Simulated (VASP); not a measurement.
**Al3B2N: single point with PBE**

The system is Al3B2N.

```
CELL_PARAMETERS angstrom
3.47750 -3.60893 0.00000
3.47750 3.60893 0.00000
0.00000 0.00000 2.99521
ATOMIC_POSITIONS crystal
Al 0.00000 0.00000 0.00000
Al 0.50000 0.00000 0.50000
Al 0.00000 0.50000 0.50000
B 0.31196 0.68804 0.00000
B 0.68804 0.31196 0.00000
N 0.50000 0.50000 0.00000
```

The cell was generated, and may not be a known phase.

```yaml
Program: VASP 6.6.1
Task: single point
Functional: PBE
Potentials_or_basis: VASP PAW PBE potentials, release 64 (Al, B, N)
Cutoff: 520 eV
k_mesh: 8 × 8 × 12
Occupations: gaussian, width 0.1 eV
Spin: no spin polarisation
```

```json
{"Pressure": "-0.1 GPa", "Largest force": "0.004 eV/Å", "Band gap on the k mesh": "zero (bands 10 and 11 overlap by 2.79 eV)"}
```

Forces on the atoms (eV/Å):
```
Al   0.000  0.000  0.000
Al   0.000  0.000  0.000
Al   0.000  0.000  0.000
B    0.000  0.004  0.000
B    0.000 -0.004  0.000
N    0.000  0.000  0.000
```

Levels at points of the mesh, in eV from the Fermi level:
```
           k point  band 8  band 9  band 10  band 11  band 12  band 13
(0.00, 0.00, 0.00)   -2.64   -2.17     0.41     2.35     2.42     2.93
(0.50, 0.00, 0.00)   -2.69   -1.29    -0.51     1.80     3.54     4.22
(0.50, 0.50, 0.00)   -2.29   -1.35     1.68     2.44     2.55     2.59
(0.00, 0.00, 0.50)   -4.05   -3.65    -0.65     0.24     0.69     1.98
(0.50, 0.00, 0.50)   -2.24   -1.92    -1.27    -0.06     0.17     0.87
(0.50, 0.50, 0.50)   -4.04   -2.96    -0.74     0.31     0.52     1.80
```

Wall time 98 s on 1 thread of AMD EPYC 9R45 96-Core Processor (Zen 5) (shared host), peak memory 0.29 GiB.
